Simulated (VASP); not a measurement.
# CeC (Fm-3m) in VASP: notebook

The runs below take CeC through single point, with PBEsol.

All numbers are computed with VASP 6.6.1; they aren't measurements. Logs are shortened: lines on timing, memory, paths and dates and some standing lists are left out, and cuts for length are marked.

## Step 1: The cell of the first run

Symmetry: Fm-3m, No. 225, cubic system. The conventional cell has a = 4.961 Å, b = 4.961 Å, c = 4.961 Å, α = 90.00°, β = 90.00°, γ = 90.00°. Within 3.3 Å of Ce (site symmetry m-3m) lie 6 C at 2.48 Å. C (site symmetry m-3m) has 6 Ce at 2.48 Å within 3.3 Å.

## Step 2: Single point, PBEsol

INCAR

```
ALGO = Normal
EDIFF = 1E-6
ENCUT = 600
GGA = PS
GGA_COMPAT = False
ISIF = 2
ISMEAR = 0
LASPH = True
LCHARG = False
LMAXMIX = 6
LREAL = False
LWAVE = False
NBANDS = 15
NELM = 200
PREC = Accurate
SIGMA = 0.05
```

KPOINTS

```
k-points
0
Gamma
  12 12 12
```

POSCAR

```
CeC
1.0
    0.0000000000      2.4804418156      2.4804418156
    2.4804418156      0.0000000000      2.4804418156
    2.4804418156      2.4804418156      0.0000000000
Ce C
1 1
Direct
    0.5000000000      0.5000000000      0.5000000000
    0.0000000000      0.0000000000      0.0000000000
```

Potentials or basis: VASP PAW PBE potentials, release 64 (Ce, C).

On the command line:

```sh
$ cat potpaw_PBE.64/Ce/POTCAR potpaw_PBE.64/C/POTCAR > POTCAR
$ mpirun -np 1 vasp_std > vasp.out
```

OUTCAR:

```text
EDIFF = 1E-6
   ENCUT = 600
   GGA = PS
   ISIF = 2
   ISMEAR = 0
   LASPH = True
   LREAL = False
   NELM = 200
   PREC = Accurate

 ion  position               nearest neighbor table
   1  0.500  0.500  0.500-   2 2.48   2 2.48   2 2.48   2 2.48   2 2.48   2 2.48
   2  0.000  0.000  0.000-   1 2.48   1 2.48   1 2.48   1 2.48   1 2.48   1 2.48

  LATTYP: Found a face centered cubic cell.
 ALAT       =     4.9608836312

  Lattice vectors:

 A1 = (   0.0000000000,   2.4804418156,   2.4804418156)
 A2 = (   2.4804418156,   0.0000000000,   2.4804418156)
 A3 = (   2.4804418156,   2.4804418156,   0.0000000000)

Analysis of symmetry for initial positions (statically):
=====================================================================
 Subroutine PRICEL returns:
 Original cell was already a primitive cell.

 Routine SETGRP: Setting up the symmetry group for a
 face centered cubic supercell.

 Subroutine GETGRP returns: Found 48 space group operations
 (whereof 48 operations were pure point group operations)
 out of a pool of 48 trial point group operations.

The static configuration has the point symmetry O_h .

Analysis of symmetry for dynamics (positions and initial velocities):
=====================================================================
 Subroutine PRICEL returns:
 Original cell was already a primitive cell.

 Routine SETGRP: Setting up the symmetry group for a
 face centered cubic supercell.

 Subroutine GETGRP returns: Found 48 space group operations
 (whereof 48 operations were pure point group operations)
 out of a pool of 48 trial point group operations.

The dynamic configuration has the point symmetry O_h .

 Subroutine INISYM returns: Found 48 space group operations
 (whereof 48 operations are pure point group operations),
 and found     1 'primitive' translations

----------------------------------------------------------------------------------------

                                     Primitive cell

  volume of cell :      30.5223

  direct lattice vectors                    reciprocal lattice vectors
     0.000000000  2.480441816  2.480441816    -0.201576992  0.201576992  0.201576992
     2.480441816  0.000000000  2.480441816     0.201576992 -0.201576992  0.201576992
     2.480441816  2.480441816  0.000000000     0.201576992  0.201576992 -0.201576992

  length of vectors
     3.507874456  3.507874456  3.507874456     0.349141592  0.349141592  0.349141592

  position of ions in fractional coordinates (direct lattice)
     0.500000000  0.500000000  0.500000000
     0.000000000  0.000000000  0.000000000

  ion indices of the primitive-cell ions
   primitive index   ion index
                 1           1
[... 87 lines left out ...]
   EFERMI =   0.00;   METHOD = LEGACY
   ISMEAR =     0;   SIGMA  =   0.05  broadening in eV -4-tet -1-fermi 0-gaus
   EFERMI_NEDOS =   21; number of points for ismear=-14 and -15
   IALGO  =     38    algorithm
   IMIX   =      4    mixing-type and parameters
     AMIX     =   0.40;   BMIX     =  1.00
     AMIX_MAG =   1.60;   BMIX_MAG =  1.00
  volume/ion in A,a.u.               =      15.26       102.99
  Fermi-wavevector in a.u.,A,eV,Ry     =   1.320006  2.494449 23.706993  1.742415
  Thomas-Fermi vector in A             =   2.449863
   LORBIT       =      0    0 simple, 1 ext, 2 COOP (PROOUT), +10 PAW based schemes
   GGA     = PS    functional components
   LHFCALC =     F    Hartree Fock is set to
   AEXX    =    0.0000 exact exchange contribution
   IVDW    =     0    specifies the selected vdW correction
   LEPSILON=     F    determine dielectric tensor
   LRPA    =     F    only Hartree local field effects (RPA)
 non-spin polarized calculation
 Gauss-broadening in eV      SIGMA  =   0.05
  energy-cutoff  :      600.00
  volume of cell :       30.52
 maximum number of plane-waves:      1036
   NGX = 13   NGY = 13   NGZ = 13

 number of electron      16.0000000 magnetization

 Free energy of the ion-electron system (eV)
  ---------------------------------------------------
  ext. energy  EPLUGINS =         0.00000000
  ---------------------------------------------------
  free energy    TOTEN  =       -16.14642354 eV

  energy without entropy =      -16.14404019  energy(sigma->0) =      -16.14523186

 E-fermi :   8.7431     XC(G=0): -12.1161

 val. band max:        8.7245842977   @ k =  -0.2500   0.5000   0.2500
 cond. band min:       8.7565930291   @ k =  -0.4167   0.4167   0.0833
 fundamental gap:      0.0320087314
 Fermi energy:         8.7431254775

 k-point     1 :       0.0000    0.0000    0.0000
  band No.  band energies     occupation
      1     -25.1159      2.00000
      2      -6.7972      2.00000
      3      -6.7972      2.00000
      4      -6.7972      2.00000
      5      -0.5648      2.00000
      6       7.9253      2.00000
      7       7.9253      2.00000
      8       7.9253      2.00000
      9       9.1198      0.00000
     10      10.0241      0.00000
     11      10.0241      0.00000
     12      10.0241      0.00000
     13      10.8953      0.00000
     14      10.8953      0.00000
[... 401 lines left out ...]
      2      -9.1727      2.00000
      3      -7.4947      2.00000
      4      -7.0840      2.00000
      5       1.6110      2.00000
      6       5.7396      2.00000
      7       6.6802      2.00000
      8       7.5339      2.00000
      9       9.4530      0.00000
     10       9.4879      0.00000
     11       9.5198      0.00000
     12       9.8601      0.00000
     13       9.8877      0.00000
     14      10.0151      0.00000
     15      10.0625      0.00000

 [... further k-points ...]

------------------------ aborting loop because EDIFF is reached ----------------------------------------

  FORCE on cell =-STRESS in cart. coord.  units (eV):
  Direction    XX          YY          ZZ          XY          YZ          ZX
  --------------------------------------------------------------------------------------
  -------------------------------------------------------------------------------------
  Total        2.7982447      2.7982447      2.7982447      0.0000000      0.0000000     -0.0000000
  in kB      146.8855721    146.8855721    146.8855721      0.0000000      0.0000000     -0.0000000
  external PRESSURE =     146.8855721 kB  Pullay stress =       0.0000000 kB

 VOLUME and BASIS-vectors are now :
 -----------------------------------------------------------------------------
  energy-cutoff  :      600.00
  volume of cell :       30.52
      direct lattice vectors                 reciprocal lattice vectors
     0.000000000  2.480441816  2.480441816    -0.201576992  0.201576992  0.201576992
     2.480441816  0.000000000  2.480441816     0.201576992 -0.201576992  0.201576992
     2.480441816  2.480441816  0.000000000     0.201576992  0.201576992 -0.201576992

 POSITION                                       TOTAL-FORCE (eV/Angst)
 -----------------------------------------------------------------------------------
      2.48044      2.48044      2.48044        -0.000000     -0.000000      0.000000
      0.00000      0.00000      0.00000         0.000000      0.000000     -0.000000
 -----------------------------------------------------------------------------------
    total drift:                                0.000000      0.000000      0.000000

  FREE ENERGIE OF THE ION-ELECTRON SYSTEM (eV)
  ---------------------------------------------------
  free  energy   TOTEN  =       -16.1464235372 eV

  energy  without entropy=      -16.1440401891  energy(sigma->0) =      -16.14523186
```

It took 38 s on 1 thread of Intel Xeon (Emerald Rapids), shared host; peak memory 0.2 GiB.

What came out:

```
Free energy            : -16.1464 eV
Pressure               : 14.7 GPa
Band gap on the k mesh : zero (bands 8 and 9 overlap by 0.71 eV)
```

Caveat: the cell stands under pressure; the PAW data sets were made with another functional, which shifts forces and pressure a little; spin-orbit coupling is left out, which moves the levels of the heavy elements; semilocal functionals describe open f shells poorly, which spoils levels, moments and volumes.

## Step 3: Single point, PBEsol (16.83 Å³/atom)

This run uses another cell than the first one, of 16.83 Å³/atom.

INCAR

```
ALGO     = Normal         # electronic algorithm
EDIFF    = 1E-6           # SCF threshold, eV
ENCUT    = 600            # plane-wave cutoff, eV
GGA      = PS             # functional
GGA_COMPAT= False        
ISIF     = 2              # what is computed and relaxed
ISMEAR   = 0              # smearing method
LASPH    = True           # aspherical terms in the spheres
LCHARG   = False          # write CHGCAR
LMAXMIX  = 6              # l up to which the mixer works
LREAL    = False          # projectors in reciprocal space
LWAVE    = False          # write WAVECAR
NBANDS   = 15             # bands
NELM     = 200            # most SCF steps
PREC     = Accurate       # precision mode
SIGMA    = 0.05           # smearing width, eV
```

KPOINTS is that of step 2.

POSCAR

```
CeC
1.0
    0.0000000000      2.5627383668      2.5627383668
    2.5627383668      0.0000000000      2.5627383668
    2.5627383668      2.5627383668      0.0000000000
Ce C
1 1
Direct
    0.5000000000      0.5000000000      0.5000000000
    0.0000000000      0.0000000000      0.0000000000
```

Potentials or basis: VASP PAW PBE potentials, release 64 (Ce, C).

On the command line:

```sh
$ cat potpaw_PBE.64/Ce/POTCAR potpaw_PBE.64/C/POTCAR > POTCAR
$ mpirun -np 1 vasp_std > vasp.out
```

It took 76 s on 1 thread of Intel Xeon 8481C, shared host; peak memory 0.22 GiB.

It converged, with:

* Free energy: -16.2820 eV
* Pressure: 0.0 GPa
* Band gap on the k mesh: zero (bands 8 and 9 overlap by 0.64 eV)

Levels at points of the mesh, in eV from the Fermi level:
```
           k point  band 6  band 7  band 8  band 9  band 10  band 11
(0.00, 0.00, 0.00)   -0.68   -0.68   -0.68    0.29     1.01     1.01
(0.50, 0.00, 0.00)   -3.43   -2.00   -2.00    0.56     0.59     0.59
(0.50, 0.50, 0.00)   -0.78   -0.27   -0.27    0.65     0.71     0.78
```

Caveat: the PAW data sets were made with another functional, which shifts forces and pressure a little; spin-orbit coupling is left out, which moves the levels of the heavy elements; semilocal functionals describe open f shells poorly, which spoils levels, moments and volumes.

The gap in the log of VASP goes by the Fermi energy; the results here count the filled bands.